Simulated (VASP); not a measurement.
# K16H (a cell with a defect) in VASP: notebook

Runs on K16H (a cell with a defect). Level: PBE. Tasks: single point.

Everything below comes from runs of VASP 6.6.1. Logs are shortened: lines on timing, memory, paths and dates and some standing lists are left out, and cuts for length are marked.

## Step 1: The cell of the first run

The cell holds a defect, 17 atoms: a = 10.565 Å, b = 10.565 Å, c = 10.565 Å, α = 90.00°, β = 90.00°, γ = 90.00°.

## Step 2: Single point, PBE (with an interstitial atom, then relaxed in part)

Input file INCAR:

```
SYSTEM = K16H
PREC     = Accurate       ! precision mode
ENCUT    = 400            ! plane-wave cutoff, eV
EDIFF    = 1E-6           ! SCF threshold, eV
ISMEAR   = 0              ! smearing method
SIGMA    = 0.1            ! smearing width, eV
LREAL    = .False.        ! projectors in reciprocal space
LASPH    = .True.         ! aspherical terms in the spheres
NELM     = 120            ! most SCF steps
ALGO     = Normal         ! electronic algorithm
ISIF     = 2              ! what is computed and relaxed
LWAVE    = .False.        ! write WAVECAR
LCHARG   = .False.        ! write CHGCAR
GGA      = PE             ! functional
NBANDS   = 86             ! bands
GGA_COMPAT= .False.
```

Input file KPOINTS:

```
Automatic mesh
0
Gamma
  2 2 2
  0.5 0.5 0.5
```

Input file POSCAR:

```
K16H
1.0
   10.5652584730      0.0000000000      0.0000000000
    0.0000000000     10.5652584730      0.0000000000
    0.0000000000      0.0000000000     10.5652584730
K H
16 1
Direct
    0.0345784006     -0.0016805822      0.0009637682
    0.4651919915     -0.0017147343      0.0009660371
   -0.0139398623      0.5178715040      0.0012020159
    0.0130440225      0.0119807806      0.5009223553
    0.2498694131      0.2492937124      0.2164422739
    0.5136623296      0.5178963560      0.0012069573
    0.4866692023      0.0119602543      0.5009186632
    0.7498464370      0.2372536872      0.2369321025
   -0.0066013770      0.4796112586      0.5008430881
    0.2498461830      0.7315986556      0.2660146603
    0.2498709886      0.2501201293      0.7845810420
    0.5063153010      0.4796308366      0.5008399431
    0.7498642146      0.7681635182      0.2583490991
    0.7498419695      0.2374567880      0.7650562482
    0.2498496377      0.7315853122      0.7362097508
    0.7498599792      0.7679835900      0.7437036584
    0.2498518635      0.1246422123      0.0002977888
```

Potentials or basis: VASP PAW PBE potentials, release 64 (K_sv, H).

Started as:

```bash
cat potpaw_PBE.64/K_sv/POTCAR potpaw_PBE.64/H/POTCAR > POTCAR
mpirun -np 1 vasp_std > vasp.out
```

OUTCAR:

```text
SYSTEM = K16H
   PREC = Accurate
   ENCUT = 400
   EDIFF = 1E-6
   ISMEAR = 0
   LREAL = .False.
   LASPH = .True.
   NELM = 120
   ISIF = 2
   GGA = PE

 ion  position               nearest neighbor table
   1  0.035  0.998  0.001-
   2  0.465  0.998  0.001-
   3  0.986  0.518  0.001-
   4  0.013  0.012  0.501-
   5  0.250  0.249  0.216-
   6  0.514  0.518  0.001-
[... 9 lines left out ...]
  16  0.750  0.768  0.744-
  17  0.250  0.125  0.000-

  LATTYP: Found a simple cubic cell.
 ALAT       =    10.5652584730

  Lattice vectors:

 A1 = (  10.5652584730,   0.0000000000,   0.0000000000)
 A2 = (   0.0000000000,  10.5652584730,   0.0000000000)
 A3 = (   0.0000000000,   0.0000000000,  10.5652584730)

Analysis of symmetry for initial positions (statically):
=====================================================================
 Subroutine PRICEL returns:
 Original cell was already a primitive cell.

 Routine SETGRP: Setting up the symmetry group for a
 simple cubic supercell.

 Subroutine GETGRP returns: Found  1 space group operations
 (whereof  1 operations were pure point group operations)
 out of a pool of 48 trial point group operations.

The static configuration has the point symmetry C_1 .

Analysis of symmetry for dynamics (positions and initial velocities):
=====================================================================
 Subroutine PRICEL returns:
 Original cell was already a primitive cell.

 Routine SETGRP: Setting up the symmetry group for a
 simple cubic supercell.

 Subroutine GETGRP returns: Found  1 space group operations
 (whereof  1 operations were pure point group operations)
 out of a pool of 48 trial point group operations.

The dynamic configuration has the point symmetry C_1 .

 Subroutine INISYM returns: Found  1 space group operations
 (whereof  1 operations are pure point group operations),
 and found     1 'primitive' translations

----------------------------------------------------------------------------------------

                                     Primitive cell

  volume of cell :    1179.3437

  direct lattice vectors                    reciprocal lattice vectors
    10.565258473  0.000000000  0.000000000     0.094649838  0.000000000  0.000000000
     0.000000000 10.565258473  0.000000000     0.000000000  0.094649838  0.000000000
     0.000000000  0.000000000 10.565258473     0.000000000  0.000000000  0.094649838

  length of vectors
    10.565258473 10.565258473 10.565258473     0.094649838  0.094649838  0.094649838

  position of ions in fractional coordinates (direct lattice)
     0.034578401  0.998319418  0.000963768
     0.465191991  0.998285266  0.000966037
     0.986060138  0.517871504  0.001202016
     0.013044022  0.011980781  0.500922355
     0.249869413  0.249293712  0.216442274
     0.513662330  0.517896356  0.001206957
[... 9 lines left out ...]
     0.749859979  0.767983590  0.743703658
     0.249851863  0.124642212  0.000297789

  ion indices of the primitive-cell ions
   primitive index   ion index
                 1           1
                 2           2
                 3           3
                 4           4
                 5           5
                 6           6
[... 9 lines left out ...]
                16          16
                17          17

----------------------------------------------------------------------------------------

 KPOINTS: Automatic mesh

Automatic generation of k-mesh.
 Grid dimensions read from file:
 generate k-points for:    2    2    2

 Generating k-lattice:

  Cartesian coordinates                     Fractional coordinates (reciprocal lattice)
     0.047324919  0.000000000  0.000000000     0.500000000  0.000000000  0.000000000
     0.000000000  0.047324919  0.000000000     0.000000000  0.500000000  0.000000000
     0.000000000  0.000000000  0.047324919     0.000000000  0.000000000  0.500000000

  Length of vectors
     0.047324919  0.047324919  0.047324919

  Shift w.r.t. Gamma in fractional coordinates (k-lattice)
     0.500000000  0.500000000  0.500000000

 Subroutine IBZKPT returns following result:
 ===========================================

 Found      4 irreducible k-points:

 Following reciprocal coordinates:
            Coordinates               Weight
  0.250000  0.250000  0.250000      2.000000
 -0.250000  0.250000  0.250000      2.000000
 -0.250000 -0.250000  0.250000      2.000000
  0.250000 -0.250000  0.250000      2.000000
   k-points           NKPTS =      4   k-points in BZ     NKDIM =      4   number of bands    NBANDS=     86
   number of dos      NEDOS =    301   number of ions     NIONS =     17
   total plane-waves  NPLWV = 343000
   dimension x,y,z NGX =    70 NGY =   70 NGZ =   70
   dimension x,y,z NGXF=   140 NGYF=  140 NGZF=  140
   ions per type =              16   1
   NGX,Y,Z   is equivalent  to a cutoff of  11.01, 11.01, 11.01 a.u.
   NGXF,Y,Z  is equivalent  to a cutoff of  22.03, 22.03, 22.03 a.u.
 SYSTEM =  K16H
   PREC   = accura    normal or accurate (medium, high low for compatibility)
   ISTART =      0    job   : 0-new  1-cont  2-samecut
   ICHARG =      2    charge: 1-file 2-atom 10-const
   ISPIN  =      1    spin polarized calculation?
   LNONCOLLINEAR =      F non collinear calculations
   LSORBIT =      F    spin-orbit coupling
   LASPH  =      T    aspherical Exc in radial PAW
   ENCUT  =  400.0 eV  29.40 Ry    5.42 a.u.  17.23 17.23 17.23*2*pi/ulx,y,z
   NELM   =    120;   NELMIN=  2; NELMDL= -5     # of ELM steps
   EDIFF  = 0.1E-05   stopping-criterion for ELM
   LREAL  =      F    real-space projection
   EDIFFG = 0.1E-04   stopping-criterion for IOM
   NSW    =      0    number of steps for IOM
   IBRION =     -1    ionic relax: 0-MD 1-quasi-New 2-CG
   NFREE  =      0    steps in history (QN), initial steepest desc. (CG)
   ISIF   =      2    stress and relaxation
   ISYM   =      2    0-nonsym 1-usesym 2-fastsym
   POTIM  = 0.5000    time-step for ionic-motion
   TEBEG  =    0.0;   TEEND  =   0.0 temperature during run
   PSTRESS=    0.0 pullay stress
   NELECT =     145.0000    total number of electrons
   NUPDOWN=      -1.0000    fix difference up-down
   EMIN   =  10.00;   EMAX   =-10.00  energy-range for DOS
   EFERMI =   0.00;   METHOD = LEGACY
   ISMEAR =     0;   SIGMA  =   0.10  broadening in eV -4-tet -1-fermi 0-gaus
   EFERMI_NEDOS =   21; number of points for ismear=-14 and -15
   IALGO  =     38    algorithm
   IMIX   =      4    mixing-type and parameters
     AMIX     =   0.40;   BMIX     =  1.00
     AMIX_MAG =   1.60;   BMIX_MAG =  1.00
  volume/ion in A,a.u.               =      69.37       468.15
  Fermi-wavevector in a.u.,A,eV,Ry     =   0.814049  1.538330  9.016258  0.662676
  Thomas-Fermi vector in A             =   1.923886
   LORBIT       =      0    0 simple, 1 ext, 2 COOP (PROOUT), +10 PAW based schemes
   GGA     = PE    functional components
   LHFCALC =     F    Hartree Fock is set to
   AEXX    =    0.0000 exact exchange contribution
   IVDW    =     0    specifies the selected vdW correction
   LEPSILON=     F    determine dielectric tensor
   LRPA    =     F    only Hartree local field effects (RPA)
 non-spin polarized calculation
 Gauss-broadening in eV      SIGMA  =   0.10
  energy-cutoff  :      400.00
  volume of cell :     1179.34
 maximum number of plane-waves:     21428
 NGX is ok and might be reduce to    70

 number of electron     144.9999974 magnetization

 Free energy of the ion-electron system (eV)
  ---------------------------------------------------
  ext. energy  EPLUGINS =         0.00000000
  ---------------------------------------------------
  free energy    TOTEN  =       -20.18632538 eV

  energy without entropy =      -20.08274029  energy(sigma->0) =      -20.13453283

 E-fermi :   0.0179     XC(G=0):  -5.6438

 val. band max:       -0.3413574806   @ k =   0.2500   0.2500   0.2500
 cond. band min:       0.0693643640   @ k =   0.2500   0.2500   0.2500
 fundamental gap:      0.4107218446
 Fermi energy:         0.0179328462

 k-point     1 :       0.2500    0.2500    0.2500
  band No.  band energies     occupation
      1     -32.2988      2.00000
      2     -32.2983      2.00000
      3     -32.2976      2.00000
      4     -32.2974      2.00000
      5     -32.2859      2.00000
      6     -32.2853      2.00000
[... 76 lines left out ...]
     83       1.1232      0.00000
     84       1.2173      0.00000

 k-point     2 :      -0.2500    0.2500    0.2500
  band No.  band energies     occupation
      1     -32.2988      2.00000
      2     -32.2983      2.00000
      3     -32.2976      2.00000
      4     -32.2974      2.00000
      5     -32.2859      2.00000
      6     -32.2853      2.00000
[... 76 lines left out ...]
     83       1.1232      0.00000
     84       1.2173      0.00000

 k-point     3 :      -0.2500   -0.2500    0.2500
  band No.  band energies     occupation
      1     -32.2988      2.00000
      2     -32.2983      2.00000
      3     -32.2976      2.00000
      4     -32.2974      2.00000
      5     -32.2859      2.00000
      6     -32.2853      2.00000
[... 76 lines left out ...]
     83       1.1233      0.00000
     84       1.2169      0.00000

 k-point     4 :       0.2500   -0.2500    0.2500
  band No.  band energies     occupation
      1     -32.2988      2.00000
      2     -32.2983      2.00000
      3     -32.2976      2.00000
      4     -32.2974      2.00000
      5     -32.2859      2.00000
      6     -32.2853      2.00000
[... 76 lines left out ...]
     83       1.1233      0.00000
     84       1.2169      0.00000
 [bands above 84 left out]

------------------------ aborting loop because EDIFF is reached ----------------------------------------

  FORCE on cell =-STRESS in cart. coord.  units (eV):
  Direction    XX          YY          ZZ          XY          YZ          ZX
  --------------------------------------------------------------------------------------
  -------------------------------------------------------------------------------------
  Total       -0.2999266      0.1289646     -0.2791787      0.0008952      0.0061467      0.0000278
  in kB       -0.4074602      0.1752026     -0.3792734      0.0012161      0.0083505      0.0000378
  external PRESSURE =      -0.2038437 kB  Pullay stress =       0.0000000 kB

 VOLUME and BASIS-vectors are now :
 -----------------------------------------------------------------------------
  energy-cutoff  :      400.00
  volume of cell :     1179.34
      direct lattice vectors                 reciprocal lattice vectors
    10.565258473  0.000000000  0.000000000     0.094649838  0.000000000  0.000000000
     0.000000000 10.565258473  0.000000000     0.000000000  0.094649838  0.000000000
     0.000000000  0.000000000 10.565258473     0.000000000  0.000000000  0.094649838

 POSITION                                       TOTAL-FORCE (eV/Angst)
 -----------------------------------------------------------------------------------
      0.36533     10.54750      0.01018        -0.006646     -0.001777     -0.001727
      4.91487     10.54714      0.01021         0.005924     -0.001388     -0.001729
     10.41798      5.47145      0.01270        -0.000446     -0.000765     -0.000400
      0.13781      0.12658      5.29237         0.000243     -0.000460      0.000240
      2.63993      2.63385      2.28677         0.000042      0.005706      0.003906
      5.42698      5.47171      0.01275         0.000421     -0.000807     -0.000430
[... 9 lines left out ...]
      7.92246      8.11395      7.85742         0.000058     -0.000416     -0.001464
      2.63975      1.31688      0.00315         0.000502     -0.002159      0.001133
 -----------------------------------------------------------------------------------
    total drift:                               -0.000299      0.000081      0.001852

  FREE ENERGIE OF THE ION-ELECTRON SYSTEM (eV)
  ---------------------------------------------------
  free  energy   TOTEN  =       -20.1863253795 eV

  energy  without entropy=      -20.0827402871  energy(sigma->0) =      -20.13453283
```

Wall time 4.5 min (1 thread of Intel Xeon 6975P-C (Granite Rapids), shared host); peak memory 0.73 GiB.

Results:

```
Free energy            : -20.1863 eV
Pressure               : 0.0 GPa
Largest force          : 0.007 eV/Å
Band gap on the k mesh : zero (an odd number of electrons rules out a gap without spin polarisation)
```

Forces in eV/Å, atoms in the order of the input:
```
K   -0.007 -0.002 -0.002
K    0.006 -0.001 -0.002
K    0.000 -0.001  0.000
K    0.000  0.000  0.000
K    0.000  0.006  0.004
K    0.000 -0.001  0.000
K    0.000  0.000  0.000
K    0.000 -0.001 -0.001
K   -0.004  0.002  0.000
K    0.000 -0.001  0.000
K    0.000  0.001  0.000
K    0.004  0.002  0.000
K    0.000 -0.001  0.001
K    0.000 -0.001  0.000
K    0.000 -0.001 -0.001
K    0.000  0.000 -0.001
H    0.001 -0.002  0.001
```

Caveat: the cell differs from its parent crystal (with an interstitial atom, then relaxed in part).

(Continued in part 2 of 2.)

The gap in the log of VASP goes by the Fermi energy; the results here count the filled bands.